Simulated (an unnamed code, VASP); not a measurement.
KCl in VASP and in the unnamed code

```
K Cl
1.0
     0.00000    3.28234    3.15610
     3.15610    0.00000    3.15610
     3.15610    3.28234    0.00000
K Cl
1 1
Direct
  0.00000 0.00000 0.00000
  0.50000 0.50000 0.50000
```

Change from the starting cell: strain +0.0400 x Voigt [0, 1, 0, 0, 0, 0], atoms carried along.

Alike in both runs: task single point; functional r2SCAN; k mesh 6 × 6 × 6; occupations gaussian, width 0.05 eV; no spin polarisation.

```csv
,VASP,unnamed code
version,VASP 6.6.1,unnamed code
potentials or method,"VASP PAW PBE potentials, release 64 (K_sv, Cl)","scalar-relativistic, plane waves, PAW"
plane-wave cutoff (eV),520,500
valence electrons in the cell,16,16
```

VASP gave:

```
gap on the k mesh at the Fermi level (eV)                     : 5.65
least direct gap on the mesh (eV)                             : 5.65
pressure (GPa)                                                : -0.8
traceless stress, the component that is largest in VASP (GPa) : -0.75
```

Problem. What did the unnamed code give for the same quantities?

Solution. gap on the k mesh at the Fermi level (eV): 5.65; least direct gap on the mesh (eV): 5.65; pressure (GPa): -0.7; traceless stress, the component that is largest in VASP (GPa): -0.74.

VASP's potentials were made for PBE, not for r2SCAN.

Cost of the runs:

- unnamed code: 8 s of wall time on 1 thread of an Arm Neoverse N1, started by `dft run input.yaml --threads 1 --pin off --max-ram 2560MiB --backend cpu --events-out ev --progress --plain --runs-dir out`.

Each run was timed once on a host shared with other jobs, which can slow it. A time includes anything else that the run computed. The unnamed code was a development build. These times show the scale of the cost.
